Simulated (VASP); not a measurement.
# Al14ZnO24 (a cell with a defect) in VASP: further runs

Runs on Al14ZnO24 (a cell with a defect). Level: PBE. Tasks: relaxation of the atoms.

Program: VASP 6.6.1. These are calculated values, not measurements. Logs are shortened: lines on timing, memory, paths and dates and some standing lists are left out, and cuts for length are marked.

### 1 The cell of the first run

The cell holds a defect, 39 atoms: a = 5.181 Å, b = 10.361 Å, c = 10.361 Å, α = 55.29°, β = 55.29°, γ = 55.29°.

### 2 Relaxation of the atoms, PBE

Contents of INCAR:

```
SYSTEM = Al14ZnO24
PREC = Accurate ; ENCUT = 520
EDIFF = 1E-7 ; ISMEAR = -1
SIGMA = 0.01 ; LREAL = Auto
LASPH = .True. ; NELM = 120
ALGO = Normal ; ISIF = 2
LWAVE = .False. ; LCHARG = .False.
GGA = PE ; IBRION = 2
NSW = 90 ; EDIFFG = -0.02
NELECT = 202.0 ; GGA_COMPAT = .False.
NELMIN = 4
```

Contents of KPOINTS:

```
regular mesh
0
Gamma
  1 1 1
  0 0 0
```

Contents of POSCAR:

```
Al14ZnO24
1.0
    2.4039417600      1.3879164200      4.3742070900
   -4.8078835200      2.7758328500      8.7484141900
    0.0000000000     -5.5516656900      8.7484141900
Zn Al O
1 14 24
Direct
    0.6478877100      0.3239438500      0.3239438500
    0.1478877100      0.0739438500      0.0739438500
    0.3521122900      0.1760561500      0.1760561500
    0.6478877100      0.3239438500      0.8239438500
    0.8521122900      0.4260561500      0.9260561500
    0.1478877100      0.0739438500      0.5739438500
    0.3521122900      0.1760561500      0.6760561500
    0.6478877100      0.8239438500      0.3239438500
    0.8521122900      0.9260561500      0.4260561500
    0.1478877100      0.5739438500      0.0739438500
    0.3521122900      0.6760561500      0.1760561500
    0.6478877100      0.8239438500      0.8239438500
    0.8521122900      0.9260561500      0.9260561500
    0.1478877100      0.5739438500      0.5739438500
    0.3521122900      0.6760561500      0.6760561500
    0.4438508600      0.0280745700      0.3750000000
    0.9438508600      0.1250000000      0.2780745700
    0.0561491400      0.3750000000      0.2219254300
    0.7500000000      0.2219254300      0.0280745700
    0.2500000000      0.2780745700      0.4719254300
    0.5561491400      0.4719254300      0.1250000000
    0.4438508600      0.0280745700      0.8750000000
    0.9438508600      0.1250000000      0.7780745700
    0.0561491400      0.3750000000      0.7219254300
    0.7500000000      0.2219254300      0.5280745700
    0.2500000000      0.2780745700      0.9719254300
    0.5561491400      0.4719254300      0.6250000000
    0.4438508600      0.5280745700      0.3750000000
    0.9438508600      0.6250000000      0.2780745700
    0.0561491400      0.8750000000      0.2219254300
    0.7500000000      0.7219254300      0.0280745700
    0.2500000000      0.7780745700      0.4719254300
    0.5561491400      0.9719254300      0.1250000000
    0.4438508600      0.5280745700      0.8750000000
    0.9438508600      0.6250000000      0.7780745700
    0.0561491400      0.8750000000      0.7219254300
    0.7500000000      0.7219254300      0.5280745700
    0.2500000000      0.7780745700      0.9719254300
    0.5561491400      0.9719254300      0.6250000000
```

Potentials or basis: VASP PAW PBE potentials, release 64 (Zn, Al, O).

Run with:

```sh
> cat potpaw_PBE.64/Zn/POTCAR potpaw_PBE.64/Al/POTCAR potpaw_PBE.64/O/POTCAR > POTCAR
> mpirun -np 1 vasp_gam > vasp.out
```

OUTCAR:

```text
SYSTEM = Al14ZnO24
   PREC = Accurate
   ENCUT = 520
   EDIFF = 1E-7
   ISMEAR = -1
   LREAL = Auto
   LASPH = .True.
   NELM = 120
   ISIF = 2
   GGA = PE
   IBRION = 2
   NSW = 90
   EDIFFG = -0.02
   NELECT = 202.0
   NELMIN = 4

 ion  position               nearest neighbor table
   1  0.648  0.324  0.324-  17 1.87  21 1.87  20 1.87  18 1.99  25 1.99  28 1.99   3 2.82   7 2.82
                            11 2.82
   2  0.148  0.074  0.074-  22 1.87  30 1.87  19 1.87  33 1.99  26 1.99  17 1.99   3 2.68  13 2.82
                             9 2.82   5 2.82   7 3.25  11 3.25   3 3.25
   3  0.352  0.176  0.176-  18 1.87  16 1.87  19 1.87  17 1.99  26 1.99  33 1.99   2 2.68   1 2.82
                             4 2.82   8 2.82   6 3.25  10 3.25   2 3.25
   4  0.648  0.324  0.824-  23 1.87  27 1.87  26 1.87  24 1.99  19 1.99  34 1.99   5 2.68   7 2.82
                             3 2.82  15 2.82  13 3.25   5 3.25
   5  0.852  0.426  0.926-  21 1.87  35 1.87  26 1.87  34 1.99  19 1.99  24 1.99   4 2.68  10 2.82
                            14 2.82   2 2.82  12 3.25   4 3.25
   6  0.148  0.074  0.574-  16 1.87  36 1.87  25 1.87  39 1.99  20 1.99  23 1.99   7 2.68   9 2.82
                            13 2.82   3 3.25  15 3.25   7 3.25
   7  0.352  0.176  0.676-  24 1.87  22 1.87  25 1.87  23 1.99  20 1.99  39 1.99   6 2.68   4 2.82
                             1 2.82  12 2.82   2 3.25  14 3.25   6 3.25
   8  0.648  0.824  0.324-  29 1.87  33 1.87  32 1.87  30 1.99  37 1.99  16 1.99   9 2.68  11 2.82
                            15 2.82   3 2.82  13 3.25   9 3.25
   9  0.852  0.926  0.426-  39 1.87  17 1.87  32 1.87  16 1.99  37 1.99  30 1.99   8 2.68   6 2.82
[... 23 lines left out ...]
  26  0.250  0.278  0.972-   4 1.87   5 1.87   2 1.99   3 1.99
  27  0.556  0.472  0.625-   4 1.87  14 1.99  15 1.99
  28  0.444  0.528  0.375-  14 1.87  11 1.87   1 1.99
  29  0.944  0.625  0.278-   8 1.87  11 1.99  10 1.99
  30  0.056  0.875  0.222-  11 1.87   2 1.87   8 1.99   9 1.99
  31  0.750  0.722  0.028-  11 1.87  10 1.87  13 1.99  12 1.99
  32  0.250  0.778  0.472-   8 1.87   9 1.87  14 1.99  15 1.99
  33  0.556  0.972  0.125-  13 1.87   8 1.87   2 1.99   3 1.99
  34  0.444  0.528  0.875-  10 1.87  15 1.87   5 1.99   4 1.99
  35  0.944  0.625  0.778-  12 1.87   5 1.87  15 1.99  14 1.99
  36  0.056  0.875  0.722-  15 1.87   6 1.87  12 1.99  13 1.99
  37  0.750  0.722  0.528-  15 1.87  14 1.87   9 1.99   8 1.99
  38  0.250  0.778  0.972-  12 1.87  13 1.87  10 1.99  11 1.99
  39  0.556  0.972  0.625-   9 1.87  12 1.87   6 1.99   7 1.99

  LATTYP: Found a base centered monoclinic cell.
 ALAT       =    14.1357249055
 B/A-ratio  =     0.6802457681
 C/A-ratio  =     0.3664920511
 COS(beta)  =    -0.1016821385

  Lattice vectors:

 A1 = (   7.2118252800,  -1.3879164300,  -4.3742071000)
 A2 = (   2.4039417600,   6.9395821100,  -4.3742071000)
 A3 = (   2.4039417600,   1.3879164200,   4.3742070900)

Analysis of symmetry for initial positions (statically):
=====================================================================
 Subroutine PRICEL returns:
 Original cell was already a primitive cell.

 Routine SETGRP: Setting up the symmetry group for a
 base centered monoclinic supercell.

 Subroutine GETGRP returns: Found  1 space group operations
 (whereof  1 operations were pure point group operations)
 out of a pool of  4 trial point group operations.

The static configuration has the point symmetry C_1 .

Analysis of symmetry for dynamics (positions and initial velocities):
=====================================================================
 Subroutine PRICEL returns:
 Original cell was already a primitive cell.

 Routine SETGRP: Setting up the symmetry group for a
 base centered monoclinic supercell.

 Subroutine GETGRP returns: Found  1 space group operations
 (whereof  1 operations were pure point group operations)
 out of a pool of  4 trial point group operations.

The dynamic configuration has the point symmetry C_1 .

 Subroutine INISYM returns: Found  1 space group operations
 (whereof  1 operations are pure point group operations),
 and found     1 'primitive' translations

----------------------------------------------------------------------------------------

                                     Primitive cell

  volume of cell :     350.2659

  direct lattice vectors                    reciprocal lattice vectors
     2.403941760  1.387916420  4.374207090     0.207991728  0.120084080  0.076204287
    -4.807883520  2.775832850  8.748414190    -0.103995864  0.060042040  0.038102144
[... 105 lines left out ...]

  Shift w.r.t. Gamma in fractional coordinates (k-lattice)
     0.000000000  0.000000000  0.000000000

 Subroutine IBZKPT returns following result:
 ===========================================

 Found      1 irreducible k-points:

 Following reciprocal coordinates:
            Coordinates               Weight
  0.000000  0.000000  0.000000      1.000000
   k-points           NKPTS =      1   k-points in BZ     NKDIM =      1   number of bands    NBANDS=    121
   number of dos      NEDOS =    301   number of ions     NIONS =     39
   total plane-waves  NPLWV = 256000
   dimension x,y,z NGX =    40 NGY =   80 NGZ =   80
   dimension x,y,z NGXF=    80 NGYF=  160 NGZF=  160
   ions per type =               1  14  24
   NGX,Y,Z   is equivalent  to a cutoff of  12.84, 12.84, 12.84 a.u.
   NGXF,Y,Z  is equivalent  to a cutoff of  25.67, 25.67, 25.67 a.u.
 SYSTEM =  Al14ZnO24
   PREC   = accura    normal or accurate (medium, high low for compatibility)
   ISTART =      0    job   : 0-new  1-cont  2-samecut
   ICHARG =      2    charge: 1-file 2-atom 10-const
   ISPIN  =      1    spin polarized calculation?
   LNONCOLLINEAR =      F non collinear calculations
   LSORBIT =      F    spin-orbit coupling
   LASPH  =      T    aspherical Exc in radial PAW
   ENCUT  =  520.0 eV  38.22 Ry    6.18 a.u.   9.63 19.27 19.27*2*pi/ulx,y,z
   NELM   =    120;   NELMIN=  4; NELMDL= -5     # of ELM steps
   EDIFF  = 0.1E-06   stopping-criterion for ELM
   LREAL  =      T    real-space projection
   EDIFFG = -.2E-01   stopping-criterion for IOM
   NSW    =     90    number of steps for IOM
   IBRION =      2    ionic relax: 0-MD 1-quasi-New 2-CG
   NFREE  =      1    steps in history (QN), initial steepest desc. (CG)
   ISIF   =      2    stress and relaxation
   ISYM   =      2    0-nonsym 1-usesym 2-fastsym
   POTIM  = 0.5000    time-step for ionic-motion
   TEBEG  =    0.0;   TEEND  =   0.0 temperature during run
   PSTRESS=    0.0 pullay stress
   NELECT =     202.0000    total number of electrons
   NUPDOWN=      -1.0000    fix difference up-down
   EMIN   =  10.00;   EMAX   =-10.00  energy-range for DOS
   EFERMI =   0.00;   METHOD = LEGACY
   ISMEAR =    -1;   SIGMA  =   0.01  broadening in eV -4-tet -1-fermi 0-gaus
   EFERMI_NEDOS =   21; number of points for ismear=-14 and -15
   IALGO  =     38    algorithm
   IMIX   =      4    mixing-type and parameters
     AMIX     =   0.40;   BMIX     =  1.00
     AMIX_MAG =   1.60;   BMIX_MAG =  1.00
  volume/ion in A,a.u.               =       8.98        60.61
  Fermi-wavevector in a.u.,A,eV,Ry     =   1.362676  2.575085 25.264474  1.856886
  Thomas-Fermi vector in A             =   2.489145
   LORBIT       =      0    0 simple, 1 ext, 2 COOP (PROOUT), +10 PAW based schemes
   GGA     = PE    functional components
   LHFCALC =     F    Hartree Fock is set to
   AEXX    =    0.0000 exact exchange contribution
   IVDW    =     0    specifies the selected vdW correction
   LEPSILON=     F    determine dielectric tensor
   LRPA    =     F    only Hartree local field effects (RPA)
 conjugate gradient relaxation of ions
 non-spin polarized calculation
  energy-cutoff  :      520.00
  volume of cell :      350.27
 maximum number of plane-waves:      4692
 NGX is ok and might be reduce to    40
   NGX = 19   NGY = 39   NGZ = 39

--------------------------------------- Ionic step        1  -------------------------------------------

 number of electron     202.0000037 magnetization

 Free energy of the ion-electron system (eV)
  ---------------------------------------------------
  ext. energy  EPLUGINS =         0.00000000
  ---------------------------------------------------
  free energy    TOTEN  =      -244.12640715 eV

  energy without entropy =     -244.12640715  energy(sigma->0) =     -244.12640715

------------------------ aborting loop because EDIFF is reached ----------------------------------------

  FORCE on cell =-STRESS in cart. coord.  units (eV):
  Direction    XX          YY          ZZ          XY          YZ          ZX
  --------------------------------------------------------------------------------------
  -------------------------------------------------------------------------------------
  Total       51.6974829     54.7886906     55.1306894     -3.8146353      1.7230207      3.0405348
  in kB      236.4733163    250.6130402    252.1774026    -17.4488083      7.8813978     13.9079371
  external PRESSURE =     246.4212530 kB  Pullay stress =       0.0000000 kB
[... 200 lines left out ...]
  FREE ENERGIE OF THE ION-ELECTRON SYSTEM (eV)
  ---------------------------------------------------
  free  energy   TOTEN  =      -248.9682544772 eV

  energy  without entropy=     -248.9682544772  energy(sigma->0) =     -248.96825448

[... ionic steps 4 to 21 ...]

--------------------------------------- Ionic step       22  -------------------------------------------

 number of electron     202.0000011 magnetization

------------------------ aborting loop because EDIFF is reached ----------------------------------------
[... 141 lines left out ...]
--------------------------------------- Ionic step       24  -------------------------------------------

 number of electron     202.0000011 magnetization

 Free energy of the ion-electron system (eV)
  ---------------------------------------------------
  ext. energy  EPLUGINS =         0.00000000
  ---------------------------------------------------
  free energy    TOTEN  =      -249.93220917 eV

  energy without entropy =     -249.93220917  energy(sigma->0) =     -249.93220917

 E-fermi :   6.8158     XC(G=0): -11.5169

 val. band max:        6.5343604097   @ k =   0.0000   0.0000   0.0000
 cond. band min:      10.9954410473   @ k =   0.0000   0.0000   0.0000
 fundamental gap:      4.4610806376
 Fermi energy:         6.8158220866

 k-point     1 :       0.0000    0.0000    0.0000
  band No.  band energies     occupation
      1     -14.1697      2.00000
      2     -13.2616      2.00000
      3     -13.1177      2.00000
      4     -13.0967      2.00000
      5     -12.8399      2.00000
      6     -12.3561      2.00000
[... 105 lines left out ...]
    112      14.7380      0.00000
    113      14.8421      0.00000
 [bands above 113 left out]

------------------------ aborting loop because EDIFF is reached ----------------------------------------

  FORCE on cell =-STRESS in cart. coord.  units (eV):
  Direction    XX          YY          ZZ          XY          YZ          ZX
  --------------------------------------------------------------------------------------
  -------------------------------------------------------------------------------------
  Total       56.7344489     61.8054816     60.2739422     -6.0178905      0.6837019     -2.2733071
  in kB      259.5132787    282.7090680    275.7035392    -27.5268822      3.1273721    -10.3985039
  external PRESSURE =     272.6419620 kB  Pullay stress =       0.0000000 kB
[... 54 lines left out ...]
  FREE ENERGIE OF THE ION-ELECTRON SYSTEM (eV)
  ---------------------------------------------------
  free  energy   TOTEN  =      -249.9322091690 eV

  energy  without entropy=     -249.9322091690  energy(sigma->0) =     -249.93220917

 reached required accuracy - stopping structural energy minimisation
```

Run time: 34 min. Hardware: 1 thread of Oxide Virtual Turin-like, shared host; peak memory 0.56 GiB.

What came out:

```yaml
Free_energy: -249.9322 eV
Energy_gained_by_relaxing: 148.9 meV/atom
Ionic_steps: 24
Largest_force_after_relaxing: 0.017 eV/Å
```

Forces in eV/Å, atoms in the order of the input:
```
Zn   0.008  0.013 -0.006
Al  -0.005 -0.011  0.004
Al  -0.004 -0.010  0.001
Al   0.004  0.001 -0.002
Al  -0.003  0.000  0.003
Al   0.000  0.009  0.006
Al   0.010 -0.001  0.008
Al  -0.002 -0.002 -0.004
Al  -0.006 -0.001 -0.002
Al   0.004  0.006  0.001
Al  -0.001 -0.002  0.002
Al   0.006  0.004  0.003
Al   0.002  0.000  0.005
Al  -0.003  0.004 -0.007
Al  -0.003 -0.001  0.001
O   -0.001 -0.001  0.002
O   -0.005  0.003 -0.002
O    0.009  0.002 -0.009
O   -0.002  0.003 -0.002
O   -0.001 -0.006 -0.002
O    0.006  0.002  0.005
O   -0.001  0.004  0.000
O    0.001  0.000  0.002
O   -0.004 -0.003  0.000
O    0.001 -0.004  0.016
O    0.009  0.004 -0.007
O    0.001 -0.001 -0.005
O   -0.007  0.001 -0.001
O   -0.009  0.000  0.000
O   -0.006  0.001  0.003
O   -0.004 -0.002  0.000
O    0.002 -0.002 -0.002
O    0.002 -0.003 -0.005
O    0.003 -0.003 -0.004
O   -0.005 -0.002 -0.004
O    0.002  0.002 -0.007
O   -0.002 -0.001 -0.003
O    0.000  0.000  0.007
O    0.004 -0.003  0.007
```

The path:
```csv
step,energy change (eV),largest force (eV/Å),pressure (GPa)
1,0.0000,5.8791,24.64
2,-0.4411,7.7827,33.76
3,-4.8418,1.5035,26.14
4,-5.4844,1.1758,26.74
5,-5.4967,1.2609,26.92
6,-5.7010,1.2035,27.14
7,-5.7012,1.1503,27.12
8,-5.7333,1.2680,27.37
9,-5.7505,0.4022,27.25
10,-5.7784,0.2162,27.31
11,-5.7796,0.2278,27.33
12,-5.7931,0.1739,27.30
13,-5.7936,0.2236,27.29
14,-5.8002,0.1334,27.28
15,-5.8002,0.1469,27.28
16,-5.8032,0.0772,27.24
17,-5.8032,0.0779,27.24
18,-5.8047,0.0715,27.23
19,-5.8047,0.0735,27.23
20,-5.8053,0.0563,27.25
21,-5.8053,0.0572,27.25
22,-5.8056,0.0559,27.26
23,-5.8056,0.0386,27.26
24,-5.8058,0.0168,27.26
```

Final structure:
```cif
data_structure
_symmetry_space_group_name_H-M 'P 1'
_symmetry_Int_Tables_number 1
_cell_length_a 5.1806
_cell_length_b 10.3613
_cell_length_c 10.3613
_cell_angle_alpha 55.294
_cell_angle_beta 55.294
_cell_angle_gamma 55.294
_cell_volume 350.27
loop_
_atom_site_label
_atom_site_type_symbol
_atom_site_fract_x
_atom_site_fract_y
_atom_site_fract_z
_atom_site_occupancy
Zn1 Zn 0.64879 0.33080 0.33690 1
Al1 Al 0.14872 0.07356 0.07405 1
Al2 Al 0.35388 0.17177 0.17618 1
Al3 Al 0.64280 0.32992 0.81458 1
Al4 Al 0.84171 0.43082 0.92368 1
Al5 Al 0.14106 0.09485 0.56372 1
Al6 Al 0.34831 0.17633 0.67165 1
Al7 Al 0.65575 0.81886 0.32403 1
Al8 Al 0.85320 0.92692 0.42485 1
Al9 Al 0.12996 0.55834 0.09937 1
Al10 Al 0.34456 0.67449 0.17560 1
Al11 Al 0.65148 0.82570 0.82165 1
Al12 Al 0.86120 0.92279 0.92355 1
Al13 Al 0.17930 0.56731 0.56713 1
Al14 Al 0.35424 0.67311 0.67926 1
O1 O 0.44990 0.02161 0.37783 1
O2 O 0.97382 0.11390 0.26800 1
O3 O 0.09479 0.36070 0.21112 1
O4 O 0.75333 0.21344 0.03341 1
O5 O 0.25286 0.26763 0.48481 1
O6 O 0.55001 0.48953 0.10676 1
O7 O 0.44458 0.02147 0.88178 1
O8 O 0.93863 0.12609 0.78342 1
O9 O 0.04917 0.37265 0.72753 1
O10 O 0.74391 0.18828 0.56152 1
O11 O 0.24991 0.28323 0.95914 1
O12 O 0.52289 0.48530 0.63492 1
O13 O 0.40511 0.54966 0.37083 1
O14 O 0.94672 0.64849 0.25416 1
O15 O 0.05584 0.87544 0.22357 1
O16 O 0.75279 0.71474 0.03306 1
O17 O 0.24855 0.79014 0.46610 1
O18 O 0.56708 0.97566 0.11710 1
O19 O 0.43713 0.52449 0.88160 1
O20 O 0.93075 0.63200 0.77539 1
O21 O 0.05848 0.86725 0.72928 1
O22 O 0.75310 0.71527 0.53498 1
O23 O 0.25422 0.79747 0.95644 1
O24 O 0.55937 0.96396 0.62502 1
```

Caveat: the k points lie up to 1.22 Å⁻¹ apart, too coarse for converged energies, forces and pressures; the cell carries a net charge on a neutralising background, which shifts energy and pressure; the cell is charged against a uniform background, so pressure and absolute levels hang on convention.

(Part 1 of 2 ends here.)
